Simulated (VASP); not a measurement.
Runs of VASP 6.6.1 on AlSi2Cl. The structure is that of space group P-6m2 (No. 187), or close to it. The cells are those of the table. 

```csv
cell,gap on the mesh (eV),pressure (GPa),largest force (eV/Å)
"a = 3.828, b = 3.828, c = 5.023 Å, angles 90.0, 90.0, 120.0°, 4 atoms",none,18.7,(a)
"a = 3.877, b = 3.877, c = 5.088 Å, angles 90.0, 90.0, 120.0°, 4 atoms",none,14.2,0.92
"a = 3.803, b = 3.803, c = 4.990 Å, angles 90.0, 90.0, 120.0°, 4 atoms",none,21.3,(b)
"a = 3.853, b = 3.853, c = 5.056 Å, angles 90.0, 90.0, 120.0°, 4 atoms",none,16.3,0.91
"a = 3.777, b = 3.777, c = 4.956 Å, angles 90.0, 90.0, 120.0°, 4 atoms",none,24.1,0.86
```

Alike in all rows: task single point; level PBE; potentials or basis VASP PAW PBE potentials, release 64 (Al, Si, Cl); no spin polarisation; k mesh 8 × 8 × 6; cutoff (eV) 520; smearing fermi-dirac 0.05 eV.

Problem. Fill in the values left out.

Solution. (a) 0.89; (b) 1.20.

Caveats: forces of over 1 eV/Å act on the atoms, so gaps and moduli don't describe the material at rest (some runs).

A gap of «none» marks levels without a gap at the run's occupations.

Time and hardware: 5 timed runs behind this (PBE single point; inputs of 4 atoms) took 16 to 72 s of wall time each (median 21 s), on one MPI rank of Intel Xeon 6975P-C (Granite Rapids). Launch command: `mpirun -np 1 vasp_std > vasp.out`. The hosts were shared with other jobs.
